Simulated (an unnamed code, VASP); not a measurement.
**One calculation of Pd, two programs**

Contents of INCAR:

```
SYSTEM = Pd
  ALGO = Normal
  EDIFF = 1E-6
  ENCUT = 520
  GGA = CA
  ISIF = 2
  ISMEAR = -1
  ISPIN = 2
  LASPH = .TRUE.
  LCHARG = .TRUE.
  LELF = .TRUE.
  LMAXMIX = 4
  LORBIT = 11
  LREAL = .FALSE.
  LVHAR = .TRUE.
  LWAVE = .FALSE.
  MAGMOM = 0.5 0.5
  NBANDS = 21
  NELM = 150
  PREC = Accurate
  SIGMA = 0.05
```

KPOINTS

```
k-points
0
G
  15 15 8
  0 0 0
```

POSCAR

```
Pd
1.0
    2.6165291088      0.0000000000      0.0000000000
   -1.3082645544      2.2659806780      0.0000000000
    0.0000000000      0.0000000000      4.4100444563
Pd
2
Direct
    0.3333333333      0.6666666667      0.2500000000
    0.6666666667      0.3333333333      0.7500000000
```

Input for the unnamed code:

```yaml
crystal:
  lattice:
    - [2.6165291088, 0.0, 0.0]
    - [-1.3082645544, 2.265980678, 0.0]
    - [0.0, 0.0, 4.4100444563]
  atoms:
    - { symbol: Pd, position: [0.3333333333, 0.6666666667, 0.25], spin: 0.5 }
    - { symbol: Pd, position: [0.6666666667, 0.3333333333, 0.75], spin: 0.5 }
hamiltonian:
  xc: lda
  pseudopotentials:
    kind: paw
    paw:
      Pd: "pseudopotentials/Pd.paw"
basis:
  ecutwfc: 420
  fft_grid_basis: typed
kpoints:
  mp_grid: { grid: [15, 15, 8], shift: [0, 0, 0] }
magnetization:
  spin_polarized: true
scf:
  occupations: { method: fermi_dirac, width: 0.05 }
  lower_state_search: "off"
output:
  stress: true
```

Alike in both runs: task single point; functional LDA; k mesh 15 × 15 × 8; occupations fermi-dirac, width 0.05 eV; collinear spin.

|  | VASP | unnamed code |
| --- | --- | --- |
| version | VASP 6.6.1 | unnamed code |
| potentials or method | VASP PAW LDA potentials, release 64 (Pd) | plane waves (420 eV) with PAW, scalar-relativistic |
| plane-wave cutoff (eV) | 520 | 420 |
| valence electrons in the cell | 20 | 36 |

The unnamed code gave:

```
pressure (GPa)                                                : 23.5
traceless stress, the component that is largest in VASP (GPa) : -1.23
net moment per atom (μB)                                      : 0.00
```

Problem. Which values does VASP return?

Solution. Pressure (GPa): 23.9; traceless stress, the component that is largest in VASP (GPa): -1.31; net moment per atom (μB): 0.00.

The unnamed code warns that its potentials were made for another functional, while VASP's fit it. LDA's correlation is that of Perdew and Zunger in VASP and of Perdew and Wang (1992) in the unnamed code. VASP's potentials hold 20 valence electrons a cell and the unnamed code's 36, so a difference there can come from the potentials and not from the codes. The unnamed code's warnings: negative dielectric reading, seeded moment not kept.
